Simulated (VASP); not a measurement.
# Hf3ZrTe8 (C2/m) in VASP: single point with PBE

Aim: the single point of Hf3ZrTe8 with PBE.

All numbers are computed with VASP 6.6.1; they aren't measurements. Logs are shortened: lines on timing, memory, paths and dates and some standing lists are left out, and cuts for length are marked.

## 1. The cell of the first run

The structure is monoclinic, space group C2/m (No. 12). Conventional cell: a = 14.318 Å, b = 7.954 Å, c = 6.890 Å, α = 90.00°, β = 90.03°, γ = 90.00°. Zr (site symmetry 2/m) has 6 Te at 2.92 Å within 3.8 Å. Within 3.8 Å of Hf (site symmetry 2/m) lie 6 Te at 2.90 Å. Hf (site symmetry 2) has 6 Te at 2.90 Å within 3.8 Å. Within 3.8 Å of Te (site symmetry m) lie 3 Hf at 2.90 Å. Te (site symmetry m) has 2 Hf at 2.90 Å and 1 Zr at 2.92 Å within 3.8 Å. Within 3.8 Å of Te (site symmetry 1) lie 2 Hf at 2.90 Å and 1 Zr at 2.92 Å.

## 2. Single point, PBE

INCAR reads:

```
SYSTEM = Hf3ZrTe8
PREC = Accurate ; ENCUT = 520
EDIFF = 1E-6 ; ISMEAR = 0
SIGMA = 0.1 ; LREAL = .FALSE.
LASPH = .TRUE. ; NELM = 100
ALGO = Fast ; ISIF = 2
LWAVE = .FALSE. ; LCHARG = .TRUE.
GGA = PE ; LELF = .TRUE.
LVHAR = .TRUE. ; NBANDS = 57
```

KPOINTS reads:

```
Automatic mesh
0
G
  6 6 6
  0 0 0
```

POSCAR reads:

```
Hf3ZrTe8
1.0
    7.1590171000     -3.9768899000      0.0000000000
    7.1590171000      3.9768899000      0.0000000000
   -0.0040156000      0.0000000000      6.8903381000
Zr Hf Te
1 3 8
Direct
    0.5000000000      0.5000000000      0.0000000000
    0.0000000000      0.0000000000      0.0000000000
    0.7495270000      0.2504730000      0.5000000000
    0.2504730000      0.7495270000      0.5000000000
    0.1236420000      0.1236420000      0.3331850000
    0.6244140000      0.6244140000      0.3355180000
    0.8758560000      0.3727610000      0.8322540000
    0.3727610000      0.8758560000      0.8322540000
    0.1241440000      0.6272390000      0.1677460000
    0.6272390000      0.1241440000      0.1677460000
    0.8763580000      0.8763580000      0.6668150000
    0.3755860000      0.3755860000      0.6644820000
```

Potentials or basis: VASP PAW PBE potentials, release 64 (Zr_sv, Hf_pv, Te).

Command:

```
cat potpaw_PBE.64/Zr_sv/POTCAR potpaw_PBE.64/Hf_pv/POTCAR potpaw_PBE.64/Te/POTCAR > POTCAR
mpirun -np 1 vasp_std > vasp.out
```

OUTCAR:

```text
SYSTEM = Hf3ZrTe8
   PREC = Accurate
   ENCUT = 520
   EDIFF = 1E-6
   ISMEAR = 0
   LREAL = .FALSE.
   LASPH = .TRUE.
   NELM = 100
   ISIF = 2
   GGA = PE

 ion  position               nearest neighbor table
   1  0.500  0.500  0.000-   7 2.92   8 2.92   9 2.92  10 2.92   6 2.92  12 2.92
   2  0.000  0.000  0.000-   5 2.90  11 2.90   8 2.90   9 2.90  10 2.90   7 2.90
   3  0.750  0.250  0.500-   6 2.90  12 2.90  10 2.90   7 2.90  11 2.90   5 2.90
   4  0.250  0.750  0.500-   6 2.90  12 2.90   9 2.90   8 2.90  11 2.90   5 2.90
   5  0.124  0.124  0.333-   2 2.90   3 2.90   4 2.90
   6  0.624  0.624  0.336-   3 2.90   4 2.90   1 2.92
   7  0.876  0.373  0.832-   3 2.90   2 2.90   1 2.92
   8  0.373  0.876  0.832-   4 2.90   2 2.90   1 2.92
   9  0.124  0.627  0.168-   4 2.90   2 2.90   1 2.92
  10  0.627  0.124  0.168-   3 2.90   2 2.90   1 2.92
  11  0.876  0.876  0.667-   2 2.90   3 2.90   4 2.90
  12  0.376  0.376  0.664-   3 2.90   4 2.90   1 2.92

  LATTYP: Found a base centered monoclinic cell.
 ALAT       =    14.3180342000
 B/A-ratio  =     0.5555078085
 C/A-ratio  =     0.4812350057
 COS(beta)  =    -0.0005827870

  Lattice vectors:

 A1 = (   7.1590171000,  -3.9768899000,   0.0000000000)
 A2 = (   7.1590171000,   3.9768899000,   0.0000000000)
 A3 = (  -0.0040156000,   0.0000000000,   6.8903381000)

Analysis of symmetry for initial positions (statically):
=====================================================================
 Subroutine PRICEL returns:
 Original cell was already a primitive cell.

 Routine SETGRP: Setting up the symmetry group for a
 base centered monoclinic supercell.

 Subroutine GETGRP returns: Found  4 space group operations
 (whereof  4 operations were pure point group operations)
 out of a pool of  4 trial point group operations.

The static configuration has the point symmetry C_2h.

Analysis of symmetry for dynamics (positions and initial velocities):
=====================================================================
 Subroutine PRICEL returns:
 Original cell was already a primitive cell.

 Routine SETGRP: Setting up the symmetry group for a
 base centered monoclinic supercell.

 Subroutine GETGRP returns: Found  4 space group operations
 (whereof  4 operations were pure point group operations)
 out of a pool of  4 trial point group operations.

The dynamic configuration has the point symmetry C_2h.

 Subroutine INISYM returns: Found  4 space group operations
 (whereof  4 operations are pure point group operations),
 and found     1 'primitive' translations

----------------------------------------------------------------------------------------

                                     Primitive cell

  volume of cell :     392.3444

  direct lattice vectors                    reciprocal lattice vectors
     7.159017100 -3.976889900  0.000000000     0.069841990 -0.125726387  0.000040703
     7.159017100  3.976889900  0.000000000     0.069841990  0.125726387  0.000040703
    -0.004015600  0.000000000  6.890338100     0.000000000  0.000000000  0.145130759

  length of vectors
     8.189455361  8.189455361  6.890339270     0.143822911  0.143822911  0.145130759

  position of ions in fractional coordinates (direct lattice)
     0.500000000  0.500000000  0.000000000
     0.000000000  0.000000000  0.000000000
     0.749527000  0.250473000  0.500000000
     0.250473000  0.749527000  0.500000000
     0.123642000  0.123642000  0.333185000
     0.624414000  0.624414000  0.335518000
     0.875856000  0.372761000  0.832254000
     0.372761000  0.875856000  0.832254000
     0.124144000  0.627239000  0.167746000
     0.627239000  0.124144000  0.167746000
     0.876358000  0.876358000  0.666815000
     0.375586000  0.375586000  0.664482000

  ion indices of the primitive-cell ions
   primitive index   ion index
                 1           1
                 2           2
                 3           3
                 4           4
                 5           5
                 6           6
                 7           7
                 8           8
                 9           9
                10          10
                11          11
                12          12

----------------------------------------------------------------------------------------

 KPOINTS: Automatic mesh

Automatic generation of k-mesh.
 Grid dimensions read from file:
 generate k-points for:    6    6    6

 Generating k-lattice:

  Cartesian coordinates                     Fractional coordinates (reciprocal lattice)
     0.011640332 -0.020954398  0.000006784     0.166666667  0.000000000  0.000000000
     0.011640332  0.020954398  0.000006784     0.000000000  0.166666667  0.000000000
     0.000000000  0.000000000  0.024188460     0.000000000  0.000000000  0.166666667

  Length of vectors
     0.023970485  0.023970485  0.024188460

  Shift w.r.t. Gamma in fractional coordinates (k-lattice)
     0.000000000  0.000000000  0.000000000

 Subroutine IBZKPT returns following result:
 ===========================================

 Found     68 irreducible k-points:

 Following reciprocal coordinates:
            Coordinates               Weight
  0.000000  0.000000  0.000000      1.000000
  0.166667 -0.000000  0.000000      4.000000
  0.333333 -0.000000  0.000000      4.000000
  0.500000  0.000000  0.000000      2.000000
  0.166667  0.166667  0.000000      2.000000
  0.333333  0.166667  0.000000      4.000000
[... 16 lines left out ...]
 -0.333333  0.166667  0.166667      4.000000
 -0.166667  0.166667  0.166667      4.000000
 [... further k-points ...]
   k-points           NKPTS =     68   k-points in BZ     NKDIM =     68   number of bands    NBANDS=     57
   number of dos      NEDOS =    301   number of ions     NIONS =     12
   total plane-waves  NPLWV = 221184
   dimension x,y,z NGX =    64 NGY =   64 NGZ =   54
   dimension x,y,z NGXF=   128 NGYF=  128 NGZF=  108
   ions per type =               1   3   8
   NGX,Y,Z   is equivalent  to a cutoff of  12.99, 12.99, 13.03 a.u.
   NGXF,Y,Z  is equivalent  to a cutoff of  25.98, 25.98, 26.06 a.u.
 SYSTEM =  Hf3ZrTe8
   PREC   = accura    normal or accurate (medium, high low for compatibility)
   ISTART =      0    job   : 0-new  1-cont  2-samecut
   ICHARG =      2    charge: 1-file 2-atom 10-const
   ISPIN  =      1    spin polarized calculation?
   LNONCOLLINEAR =      F non collinear calculations
   LSORBIT =      F    spin-orbit coupling
   LASPH  =      T    aspherical Exc in radial PAW
   ENCUT  =  520.0 eV  38.22 Ry    6.18 a.u.  15.23 15.23 12.81*2*pi/ulx,y,z
   NELM   =    100;   NELMIN=  2; NELMDL= -5     # of ELM steps
   EDIFF  = 0.1E-05   stopping-criterion for ELM
   LREAL  =      F    real-space projection
   EDIFFG = 0.1E-04   stopping-criterion for IOM
   NSW    =      0    number of steps for IOM
   IBRION =     -1    ionic relax: 0-MD 1-quasi-New 2-CG
   NFREE  =      0    steps in history (QN), initial steepest desc. (CG)
   ISIF   =      2    stress and relaxation
   ISYM   =      2    0-nonsym 1-usesym 2-fastsym
   POTIM  = 0.5000    time-step for ionic-motion
   TEBEG  =    0.0;   TEEND  =   0.0 temperature during run
   PSTRESS=    0.0 pullay stress
   NELECT =      90.0000    total number of electrons
   NUPDOWN=      -1.0000    fix difference up-down
   EMIN   =  10.00;   EMAX   =-10.00  energy-range for DOS
   EFERMI =   0.00;   METHOD = LEGACY
   ISMEAR =     0;   SIGMA  =   0.10  broadening in eV -4-tet -1-fermi 0-gaus
   EFERMI_NEDOS =   21; number of points for ismear=-14 and -15
   IALGO  =     68    algorithm
   IMIX   =      4    mixing-type and parameters
     AMIX     =   0.40;   BMIX     =  1.00
     AMIX_MAG =   1.60;   BMIX_MAG =  1.00
  volume/ion in A,a.u.               =      32.70       220.64
  Fermi-wavevector in a.u.,A,eV,Ry     =   1.002151  1.893791 13.664422  1.004307
  Thomas-Fermi vector in A             =   2.134620
   LORBIT       =      0    0 simple, 1 ext, 2 COOP (PROOUT), +10 PAW based schemes
   GGA     = PE    functional components
   LHFCALC =     F    Hartree Fock is set to
   AEXX    =    0.0000 exact exchange contribution
   IVDW    =     0    specifies the selected vdW correction
   LEPSILON=     F    determine dielectric tensor
   LRPA    =     F    only Hartree local field effects (RPA)
 non-spin polarized calculation
 RMM-DIIS sequential band-by-band and
 Gauss-broadening in eV      SIGMA  =   0.10
  energy-cutoff  :      520.00
  volume of cell :      392.34
 maximum number of plane-waves:     10598
 NGX is ok and might be reduce to    64
   NGX = 31   NGY = 31   NGZ = 25

 number of electron      90.0000003 magnetization

 Free energy of the ion-electron system (eV)
  ---------------------------------------------------
  ext. energy  EPLUGINS =         0.00000000
  ---------------------------------------------------
  free energy    TOTEN  =       -73.56144983 eV

  energy without entropy =      -73.54558382  energy(sigma->0) =      -73.55351682

 E-fermi :   4.9031     XC(G=0):  -9.1093

 val. band max:        4.8959649013   @ k =   0.3333   0.1667   0.0000
 cond. band min:       4.9096299964   @ k =   0.1667   0.1667   0.1667
 fundamental gap:      0.0136650951
 Fermi energy:         4.9030539257

 k-point     1 :       0.0000    0.0000    0.0000
  band No.  band energies     occupation
      1     -44.8582      2.00000
      2     -26.7574      2.00000
      3     -26.7532      2.00000
      4     -26.7293      2.00000
      5     -26.7248      2.00000
      6     -26.7109      2.00000
[... 49 lines left out ...]
     56       7.3423      0.00000
     57       7.4105      0.00000

 k-point     2 :       0.1667   -0.0000    0.0000
  band No.  band energies     occupation
      1     -44.8582      2.00000
      2     -26.7545      2.00000
      3     -26.7529      2.00000
      4     -26.7299      2.00000
      5     -26.7252      2.00000
      6     -26.7134      2.00000
[... 49 lines left out ...]
     56       7.2622      0.00000
     57       7.3665      0.00000

 k-point     3 :       0.3333   -0.0000    0.0000
  band No.  band energies     occupation
      1     -44.8582      2.00000
      2     -26.7521      2.00000
      3     -26.7467      2.00000
      4     -26.7312      2.00000
      5     -26.7277      2.00000
      6     -26.7186      2.00000
[... 1194 lines left out ...]
      1     -44.8582      2.00000
      2     -26.7504      2.00000
      3     -26.7385      2.00000
      4     -26.7345      2.00000
      5     -26.7341      2.00000
      6     -26.7174      2.00000
[... 49 lines left out ...]
     56       7.1708      0.00000
     57       7.2808      0.00000

 k-point    24 :      -0.1667    0.1667    0.1667
  band No.  band energies     occupation
      1     -44.8582      2.00000
      2     -26.7526      2.00000
      3     -26.7442      2.00000
      4     -26.7355      2.00000
      5     -26.7258      2.00000
      6     -26.7165      2.00000
[... 49 lines left out ...]
     56       7.2838      0.00000
     57       7.3675      0.00000

 [... further k-points ...]

------------------------ aborting loop because EDIFF is reached ----------------------------------------

  FORCE on cell =-STRESS in cart. coord.  units (eV):
  Direction    XX          YY          ZZ          XY          YZ          ZX
  --------------------------------------------------------------------------------------
  -------------------------------------------------------------------------------------
  Total       -0.2136132     -0.3156473     -0.2729125      0.0000000      0.0000000      0.0247278
  in kB       -0.8723108     -1.2889771     -1.1144651      0.0000000      0.0000000      0.1009786
  external PRESSURE =      -1.0919177 kB  Pullay stress =       0.0000000 kB

 VOLUME and BASIS-vectors are now :
 -----------------------------------------------------------------------------
  energy-cutoff  :      520.00
  volume of cell :      392.34
      direct lattice vectors                 reciprocal lattice vectors
     7.159017100 -3.976889900  0.000000000     0.069841990 -0.125726387  0.000040703
     7.159017100  3.976889900  0.000000000     0.069841990  0.125726387  0.000040703
    -0.004015600  0.000000000  6.890338100     0.000000000  0.000000000  0.145130759

 POSITION                                       TOTAL-FORCE (eV/Angst)
 -----------------------------------------------------------------------------------
      7.15902      0.00000      0.00000         0.000000      0.000000      0.000000
      0.00000      0.00000      0.00000         0.000000      0.000000      0.000000
      7.15701     -1.98468      3.44517         0.000000      0.000188     -0.000000
      7.15701      1.98468      3.44517         0.000000     -0.000188      0.000000
      1.76897      0.00000      2.29576        -0.023740      0.000000      0.001615
      8.93903      0.00000      2.31183        -0.011901      0.000000      0.017318
      8.93553     -2.00075      5.73451        -0.011606     -0.014107     -0.005746
      8.93553      2.00075      5.73451        -0.011606      0.014107     -0.005746
      5.37849      2.00075      1.15583         0.011606      0.014107      0.005746
      5.37849     -2.00075      1.15583         0.011606     -0.014107      0.005746
     12.54505      0.00000      4.59458         0.023740      0.000000     -0.001615
      5.37498      0.00000      4.57851         0.011901      0.000000     -0.017318
 -----------------------------------------------------------------------------------
    total drift:                               -0.000000     -0.000000      0.000000

  FREE ENERGIE OF THE ION-ELECTRON SYSTEM (eV)
  ---------------------------------------------------
  free  energy   TOTEN  =       -73.5614498289 eV

  energy  without entropy=      -73.5455838202  energy(sigma->0) =      -73.55351682
```

Run time: 85 min. Hardware: 1 thread of Oxide Virtual Turin-like, shared host; peak memory 1.4 GiB.

Results:

* Free energy: -73.5614 eV
* Pressure: -0.1 GPa
* Largest force: 0.024 eV/Å
* Band gap on the k mesh: zero (bands 45 and 46 overlap by 0.52 eV)

Forces on the atoms (eV/Å):
```
Zr   0.000  0.000  0.000
Hf   0.000  0.000  0.000
Hf   0.000  0.000  0.000
Hf   0.000  0.000  0.000
Te  -0.024  0.000  0.002
Te  -0.012  0.000  0.017
Te  -0.012 -0.014 -0.006
Te  -0.012  0.014 -0.006
Te   0.012  0.014  0.006
Te   0.012 -0.014  0.006
Te   0.024  0.000 -0.002
Te   0.012  0.000 -0.017
```

Caveat: spin-orbit coupling is left out, which moves the levels of the heavy elements.
